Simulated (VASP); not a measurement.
Here is a VASP 6.6.1 calculation.

File INCAR:

```
SYSTEM = CdInS2
PREC = Accurate ; ENCUT = 520
EDIFF = 1E-6 ; ISMEAR = 0
SIGMA = 0.15 ; LREAL = .False.
LASPH = .True. ; NELM = 80
ALGO = Normal ; ISIF = 2
LWAVE = .False. ; LCHARG = .False.
GGA = PE ; NBANDS = 26
```

The input KPOINTS:

```
Automatic mesh
0
Gamma
  15 15 8
  0 0 0
```

The input POSCAR:

```
CdInS2
1.0
    3.9237230802      0.0000000000      0.0000000000
   -1.9618615401      3.3980438649      0.0000000000
    0.0000000000      0.0000000000      7.3357926708
Cd In S
1 1 2
Direct
    0.0000000000      0.0000000000      0.0000000000
    0.0000000000      0.0000000000      0.5000000000
    0.6666666667      0.3333333333      0.7578554487
    0.3333333333      0.6666666667      0.2421445513
```

Potentials or basis: VASP PAW PBE potentials, release 64 (Cd, In_d, S).

Launch:

```console
$ cat potpaw_PBE.64/Cd/POTCAR potpaw_PBE.64/In_d/POTCAR potpaw_PBE.64/S/POTCAR > POTCAR
$ mpirun -np 1 vasp_std > vasp.out
```

Question: What does it give for the band gap on the k mesh?

Answer: Zero (an odd number of electrons rules out a gap without spin polarisation).

Question: Estimate the largest force.

Answer: 0.019 eV/Å.

Question: Predict the pressure.

Answer: -5.2 GPa.

Stress tensor (GPa, compression positive):
```
-3.20  0.00  0.00
 0.00 -3.20  0.00
 0.00  0.00 -9.10
```

Caveat: the stress differs along the axes, from -9 to -3 GPa; spin-orbit coupling is left out, which moves the levels of the heavy elements; an odd number of electrons without spin polarisation forces a metal; a magnetic or distorted state may lie lower.

Timing: the PBE single point behind this (4 atoms in its input) took 3.4 min (wall time) on one MPI rank of Intel Xeon 6975P-C (Granite Rapids). The host was shared, so the time is rough.
